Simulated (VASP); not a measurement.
# In4Sb3As (I-42m) in VASP: single point with r2SCAN

Aim: the single point of In4Sb3As with r2SCAN.

Program: VASP 6.6.1. These are calculated values, not measurements. Logs are shortened: lines on timing, memory, paths and dates and some standing lists are left out, and cuts for length are marked.

## 1. The cell of the first run

Symmetry: I-42m, No. 121, tetragonal system. The conventional cell has a = 6.315 Å, b = 6.315 Å, c = 12.614 Å, α = 90.00°, β = 90.00°, γ = 90.00°. As (site symmetry -42m) has 4 In at 2.62 Å within 3.5 Å. Within 3.5 Å of In (site symmetry m) lie 1 As at 2.62 Å and 3 Sb at 2.77 to 2.79 Å. Within 3.6 Å of Sb (site symmetry -4) lie 4 In at 2.77 Å. Sb (site symmetry -42m) has 4 In at 2.79 Å within 3.7 Å.

## 2. Single point, r2SCAN (31.44 Å³/atom)

POSCAR

```
In4Sb3As
1.0
   -3.1576219190      3.1576219190      6.3069615675
    3.1576219190     -3.1576219190      6.3069615675
    3.1576219190      3.1576219190     -6.3069615675
As In Sb
1 4 3
Direct
    0.0000000000      0.0000000000      0.0000000000
    0.6407753707      0.6407753707      0.5231031642
    0.8823277936      0.3592246293      0.0000000000
    0.1176722064      0.1176722064      0.4768968358
    0.3592246293      0.8823277936      0.0000000000
    0.2500000000      0.7500000000      0.5000000000
    0.5000000000      0.5000000000      0.0000000000
    0.7500000000      0.2500000000      0.5000000000
```

INCAR.step1

```
SYSTEM = In4Sb3As
ALGO = Normal
EDIFF = 1E-4
ENCUT = 520
GGA = PE
ISMEAR = -1
LASPH = .TRUE.
LCHARG = .FALSE.
LREAL = .FALSE.
LWAVE = .TRUE.
NBANDS = 46
NELM = 60
PREC = Accurate
SIGMA = 0.02
```

INCAR.step2

```
SYSTEM = In4Sb3As
ALGO = Normal
EDIFF = 1E-6
ENCUT = 520
ISIF = 2
ISMEAR = -1
ISTART = 1
LASPH = .TRUE.
LCHARG = .FALSE.
LMIXTAU = .TRUE.
LREAL = .FALSE.
LWAVE = .FALSE.
METAGGA = R2SCAN
NBANDS = 46
NELM = 60
PREC = Accurate
SIGMA = 0.02
```

KPOINTS

```
k-points
0
G
  6 6 6
  0 0 0
```

Potentials or basis: VASP PAW PBE potentials, release 64 (As, In_d, Sb).

Started as:

```bash
$ cat potpaw_PBE.64/As/POTCAR potpaw_PBE.64/In_d/POTCAR potpaw_PBE.64/Sb/POTCAR > POTCAR
$ cp INCAR.step1 INCAR
$ mpirun -np 1 vasp_std > vasp.out
$ cp INCAR.step2 INCAR
$ mpirun -np 1 vasp_std > vasp.out
```

OUTCAR:

```text
SYSTEM = In4Sb3As
   EDIFF = 1E-6
   ENCUT = 520
   ISIF = 2
   ISMEAR = -1
   ISTART = 1
   LASPH = .TRUE.
   LREAL = .FALSE.
   METAGGA = R2SCAN
   NELM = 60
   PREC = Accurate

 ion  position               nearest neighbor table
   1  0.000  0.000  0.000-   2 2.62   3 2.62   5 2.62   4 2.62
   2  0.641  0.641  0.523-   1 2.62   6 2.77   8 2.77   7 2.79
   3  0.882  0.359  0.000-   1 2.62   6 2.77   8 2.77   7 2.79
   4  0.118  0.118  0.477-   1 2.62   6 2.77   8 2.77   7 2.79
   5  0.359  0.882  0.000-   1 2.62   8 2.77   6 2.77   7 2.79
   6  0.250  0.750  0.500-   4 2.77   5 2.77   3 2.77   2 2.77
   7  0.500  0.500  0.000-   2 2.79   4 2.79   5 2.79   3 2.79
   8  0.750  0.250  0.500-   4 2.77   3 2.77   5 2.77   2 2.77

  LATTYP: Found a body centered tetragonal cell.
 ALAT       =     6.3152438380
 C/A-ratio  =     1.9973770544

  Lattice vectors:

 A1 = (  -3.1576219190,   3.1576219190,   6.3069615675)
 A2 = (   3.1576219190,  -3.1576219190,   6.3069615675)
 A3 = (   3.1576219190,   3.1576219190,  -6.3069615675)

Analysis of symmetry for initial positions (statically):
=====================================================================
 Subroutine PRICEL returns:
 Original cell was already a primitive cell.

 Routine SETGRP: Setting up the symmetry group for a
 body centered tetragonal supercell.

 Subroutine GETGRP returns: Found  8 space group operations
 (whereof  8 operations were pure point group operations)
 out of a pool of 16 trial point group operations.

The static configuration has the point symmetry D_2d.

Analysis of symmetry for dynamics (positions and initial velocities):
=====================================================================
 Subroutine PRICEL returns:
 Original cell was already a primitive cell.

 Routine SETGRP: Setting up the symmetry group for a
 body centered tetragonal supercell.

 Subroutine GETGRP returns: Found  8 space group operations
 (whereof  8 operations were pure point group operations)
 out of a pool of 16 trial point group operations.

The dynamic configuration has the point symmetry D_2d.

 Subroutine INISYM returns: Found  8 space group operations
 (whereof  8 operations are pure point group operations),
 and found     1 'primitive' translations

----------------------------------------------------------------------------------------

                                     Primitive cell

  volume of cell :     251.5362

  direct lattice vectors                    reciprocal lattice vectors
    -3.157621919  3.157621919  6.306961568     0.000000000  0.158347013  0.079277477
     3.157621919 -3.157621919  6.306961568     0.158347013  0.000000000  0.079277477
     3.157621919  3.157621919 -6.306961568     0.158347013  0.158347013  0.000000000

  length of vectors
     7.727801536  7.727801536  7.727801536     0.177083864  0.177083864  0.223936494

  position of ions in fractional coordinates (direct lattice)
     0.000000000  0.000000000  0.000000000
     0.640775371  0.640775371  0.523103164
     0.882327794  0.359224629  0.000000000
     0.117672206  0.117672206  0.476896836
     0.359224629  0.882327794  0.000000000
     0.250000000  0.750000000  0.500000000
     0.500000000  0.500000000  0.000000000
     0.750000000  0.250000000  0.500000000

  ion indices of the primitive-cell ions
   primitive index   ion index
                 1           1
                 2           2
                 3           3
                 4           4
                 5           5
                 6           6
                 7           7
                 8           8

----------------------------------------------------------------------------------------

 KPOINTS: k-points

Automatic generation of k-mesh.
 Grid dimensions read from file:
 generate k-points for:    6    6    6

 Generating k-lattice:

  Cartesian coordinates                     Fractional coordinates (reciprocal lattice)
     0.000000000  0.026391169  0.013212913     0.166666667 -0.000000000  0.000000000
     0.026391169  0.000000000  0.013212913    -0.000000000  0.166666667  0.000000000
     0.026391169  0.026391169  0.000000000     0.000000000  0.000000000  0.166666667

  Length of vectors
     0.029513977  0.029513977  0.037322749

  Shift w.r.t. Gamma in fractional coordinates (k-lattice)
     0.000000000  0.000000000  0.000000000

 Subroutine IBZKPT returns following result:
 ===========================================

 Found     30 irreducible k-points:

 Following reciprocal coordinates:
            Coordinates               Weight
  0.000000  0.000000  0.000000      1.000000
  0.166667  0.000000  0.000000      8.000000
  0.333333  0.000000  0.000000      8.000000
  0.500000  0.000000  0.000000      4.000000
  0.166667  0.166667 -0.000000      8.000000
  0.333333  0.166667  0.000000     16.000000
[... 16 lines left out ...]
 -0.333333 -0.333333  0.166667      8.000000
 -0.166667 -0.333333  0.166667      8.000000
 [... further k-points ...]
   k-points           NKPTS =     30   k-points in BZ     NKDIM =     30   number of bands    NBANDS=     46
   number of dos      NEDOS =    301   number of ions     NIONS =      8
   total plane-waves  NPLWV = 216000
   dimension x,y,z NGX =    60 NGY =   60 NGZ =   60
   dimension x,y,z NGXF=   120 NGYF=  120 NGZF=  120
   ions per type =               1   4   3
   NGX,Y,Z   is equivalent  to a cutoff of  12.91, 12.91, 12.91 a.u.
   NGXF,Y,Z  is equivalent  to a cutoff of  25.82, 25.82, 25.82 a.u.
 SYSTEM =  In4Sb3As
   PREC   = accura    normal or accurate (medium, high low for compatibility)
   ISTART =      1    job   : 0-new  1-cont  2-samecut
   ICHARG =      0    charge: 1-file 2-atom 10-const
   ISPIN  =      1    spin polarized calculation?
   LNONCOLLINEAR =      F non collinear calculations
   LSORBIT =      F    spin-orbit coupling
   LASPH  =      T    aspherical Exc in radial PAW
   ENCUT  =  520.0 eV  38.22 Ry    6.18 a.u.  14.37 14.37 14.37*2*pi/ulx,y,z
   NELM   =     60;   NELMIN=  2; NELMDL=  0     # of ELM steps
   EDIFF  = 0.1E-05   stopping-criterion for ELM
   LREAL  =      F    real-space projection
[... 7 lines left out ...]
   TEBEG  =    0.0;   TEEND  =   0.0 temperature during run
   PSTRESS=    0.0 pullay stress
   NELECT =      72.0000    total number of electrons
   NUPDOWN=      -1.0000    fix difference up-down
   EMIN   =  10.00;   EMAX   =-10.00  energy-range for DOS
   EFERMI =   0.00;   METHOD = LEGACY
   ISMEAR =    -1;   SIGMA  =   0.02  broadening in eV -4-tet -1-fermi 0-gaus
   EFERMI_NEDOS =   21; number of points for ismear=-14 and -15
   IALGO  =     38    algorithm
   IMIX   =      4    mixing-type and parameters
     AMIX     =   0.40;   BMIX     =  1.00
     AMIX_MAG =   1.60;   BMIX_MAG =  1.00
  volume/ion in A,a.u.               =      31.44       212.18
  Fermi-wavevector in a.u.,A,eV,Ry     =   1.078911  2.038846 15.837840  1.164048
  Thomas-Fermi vector in A             =   2.214862
   LORBIT       =      0    0 simple, 1 ext, 2 COOP (PROOUT), +10 PAW based schemes
   METAGGA = R2SCAN    functional components
   LHFCALC =     F    Hartree Fock is set to
   AEXX    =    0.0000 exact exchange contribution
   IVDW    =     0    specifies the selected vdW correction
   LEPSILON=     F    determine dielectric tensor
   LRPA    =     F    only Hartree local field effects (RPA)
 non-spin polarized calculation
  energy-cutoff  :      520.00
  volume of cell :      251.54
 maximum number of plane-waves:      6806
 NGX is ok and might be reduce to    60
   NGX = 29   NGY = 29   NGZ = 29

 number of electron      71.9999994 magnetization

 Free energy of the ion-electron system (eV)
  ---------------------------------------------------
  ext. energy  EPLUGINS =         0.00000000
  ---------------------------------------------------
  free energy    TOTEN  =      -184.11932099 eV

  energy without entropy =     -184.11931895  energy(sigma->0) =     -184.11931997

 E-fermi :   5.2789     XC(G=0):  -9.4750

 val. band max:        5.1091693472   @ k =   0.0000   0.0000   0.0000
 cond. band min:       5.4269219061   @ k =   0.0000   0.0000   0.0000
 fundamental gap:      0.3177525589
 Fermi energy:         5.2789488936

 k-point     1 :       0.0000    0.0000    0.0000
  band No.  band energies     occupation
      1     -10.1749      2.00000
      2     -10.0952      2.00000
      3     -10.0892      2.00000
      4     -10.0056      2.00000
      5     -10.0055      2.00000
      6     -10.0049      2.00000
[... 38 lines left out ...]
     45       9.3557      0.00000
     46       9.5486      0.00000

 k-point     2 :       0.1667    0.0000    0.0000
  band No.  band energies     occupation
      1     -10.1721      2.00000
      2     -10.0903      2.00000
      3     -10.0874      2.00000
      4     -10.0141      2.00000
      5     -10.0015      2.00000
      6     -10.0006      2.00000
[... 38 lines left out ...]
     45       9.1317      0.00000
     46       9.7891      0.00000

 k-point     3 :       0.3333    0.0000    0.0000
  band No.  band energies     occupation
      1     -10.1658      2.00000
      2     -10.0814      2.00000
      3     -10.0779      2.00000
      4     -10.0343      2.00000
      5      -9.9923      2.00000
      6      -9.9888      2.00000
[... 38 lines left out ...]
     45       9.8645      0.00000
     46      10.0201      0.00000

 k-point     4 :       0.5000    0.0000    0.0000
  band No.  band energies     occupation
      1     -10.1624      2.00000
      2     -10.0756      2.00000
      3     -10.0683      2.00000
      4     -10.0493      2.00000
      5      -9.9829      2.00000
      6      -9.9807      2.00000
[... 920 lines left out ...]
     45       9.3587      0.00000
     46       9.7435      0.00000

 k-point    23 :      -0.3333   -0.3333    0.1667
  band No.  band energies     occupation
      1     -10.1697      2.00000
      2     -10.0966      2.00000
      3     -10.0755      2.00000
      4     -10.0362      2.00000
      5      -9.9915      2.00000
      6      -9.9892      2.00000
[... 38 lines left out ...]
     45       9.7483      0.00000
     46      10.1232      0.00000

 k-point    24 :      -0.1667   -0.3333    0.1667
  band No.  band energies     occupation
      1     -10.1722      2.00000
      2     -10.0965      2.00000
      3     -10.0847      2.00000
      4     -10.0244      2.00000
      5      -9.9978      2.00000
      6      -9.9943      2.00000
[... 38 lines left out ...]
     45       9.1706      0.00000
     46       9.7287      0.00000

 [... further k-points ...]

------------------------ aborting loop because EDIFF is reached ----------------------------------------

  FORCE on cell =-STRESS in cart. coord.  units (eV):
  Direction    XX          YY          ZZ          XY          YZ          ZX
  --------------------------------------------------------------------------------------
  -------------------------------------------------------------------------------------
  Total        5.2863948      5.2863948      5.2815441      0.0000000     -0.0000000      0.0000000
  in kB       33.6720642     33.6720642     33.6411679      0.0000000     -0.0000000      0.0000000
  external PRESSURE =      33.6617654 kB  Pullay stress =       0.0000000 kB

 VOLUME and BASIS-vectors are now :
 -----------------------------------------------------------------------------
  energy-cutoff  :      520.00
  volume of cell :      251.54
      direct lattice vectors                 reciprocal lattice vectors
    -3.157621919  3.157621919  6.306961568     0.000000000  0.158347013  0.079277477
     3.157621919 -3.157621919  6.306961568     0.158347013  0.000000000  0.079277477
     3.157621919  3.157621919 -6.306961568     0.158347013  0.158347013  0.000000000

 POSITION                                       TOTAL-FORCE (eV/Angst)
 -----------------------------------------------------------------------------------
      0.00000      0.00000      0.00000        -0.000000     -0.000000     -0.000000
      1.65176      1.65176      4.78350         0.009458      0.009458      0.013001
     -1.65176      1.65176      7.83042        -0.009458      0.009458     -0.013001
      1.50586      1.50586     -1.52346        -0.009458     -0.009458      0.013001
      1.65176     -1.65176      7.83042         0.009458     -0.009458     -0.013001
      3.15762      0.00000      3.15348        -0.000000     -0.000000     -0.000000
      0.00000      0.00000      6.30696        -0.000000     -0.000000     -0.000000
      0.00000      3.15762      3.15348        -0.000000     -0.000000     -0.000000
 -----------------------------------------------------------------------------------
    total drift:                                0.000150      0.000150      0.000218

  FREE ENERGIE OF THE ION-ELECTRON SYSTEM (eV)
  ---------------------------------------------------
  free  energy   TOTEN  =      -184.1193209867 eV

  energy  without entropy=     -184.1193189549  energy(sigma->0) =     -184.11931997
```

It took 1.6 h on 1 thread of Intel Xeon 8259CL, shared host; peak memory 0.71 GiB.

Results:

- Free energy: -184.1193 eV
- Pressure: 3.4 GPa
- Largest force: 0.019 eV/Å
- Band gap on the k mesh: 0.32 eV

Forces on the atoms (eV/Å):
```
As   0.000  0.000  0.000
In   0.009  0.009  0.013
In  -0.009  0.009 -0.013
In  -0.009 -0.009  0.013
In   0.009 -0.009 -0.013
Sb   0.000  0.000  0.000
Sb   0.000  0.000  0.000
Sb   0.000  0.000  0.000
```

Caveat: the cell stands under pressure; semilocal functionals underestimate gaps, and a narrow one can read as zero; the PAW data sets were made with another functional, which shifts forces and pressure a little; spin-orbit coupling is left out, which moves the levels of the heavy elements. A k mesh can miss the band edges.
